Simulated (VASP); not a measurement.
Wanted: the native input for a VASP 6.6.1 run.

```yaml
Task: relaxation of cell and atoms
Functional: PBEsol
Potentials_or_basis: VASP PAW PBE potentials, release 64 (Nb_sv)
Cutoff: 500 eV
k_mesh: 17 × 17 × 17
Occupations: fermi-dirac, width 0.1 eV
Spin: no spin polarisation
Dipole_correction: no
Further_INCAR_settings: ALGO = Normal; EDIFF = 1e-07; IBRION = 2; EDIFFG = -0.005; NSW = 60; ISIF = 3
```

The structure of Nb lies in POSCAR:

```
Nb
1.0
    0.0000000000      2.0603678609      2.0603678609
    2.0603678609      0.0000000000      2.0603678609
    2.0603678609      2.0603678609      0.0000000000
Nb
1
Direct
    0.0000000000      0.0000000000      0.0000000000
```

This isn't the form of Nb at room conditions, which is bcc.

One way to write it, as run:

INCAR

```
PREC = Accurate ; ENCUT = 500
EDIFF = 1E-7 ; ISMEAR = -1
SIGMA = 0.1 ; LREAL = False
LASPH = True ; NELM = 120
ALGO = Normal ; ISIF = 3
LWAVE = False ; LCHARG = False
GGA = PS ; IBRION = 2
NSW = 60 ; EDIFFG = -0.005
GGA_COMPAT = False ; NELMIN = 4
```

KPOINTS

```
Automatic mesh
0
Gamma
  17 17 17
```

Potentials or basis: VASP PAW PBE potentials, release 64 (Nb_sv).

Launch:

```console
$ cat potpaw_PBE.64/Nb_sv/POTCAR > POTCAR
$ mpirun -np 1 vasp_std > vasp.out
```

It gave:

```
Relaxed volume                        : 18.10 Å³/atom
Relaxed cell                          : a = 2.947 Å, b = 2.947 Å, c = 2.947 Å, α = 60.00°, β = 60.00°, γ = 60.00°
Space group after relaxing (to 0.1 Å) : Fm-3m (No. 225)
Energy gained by relaxing             : 11.9 meV/atom
Ionic steps                           : 4
Pressure after relaxing               : 0.0 GPa
Band gap on the k mesh                : zero (an odd number of electrons rules out a gap without spin polarisation)
```

Caveat: the PAW data sets were made with another functional, which shifts forces and pressure a little.

Run time: 95 s on 1 thread of Intel Xeon 8481C, on a shared host, peak memory 0.17 GiB.
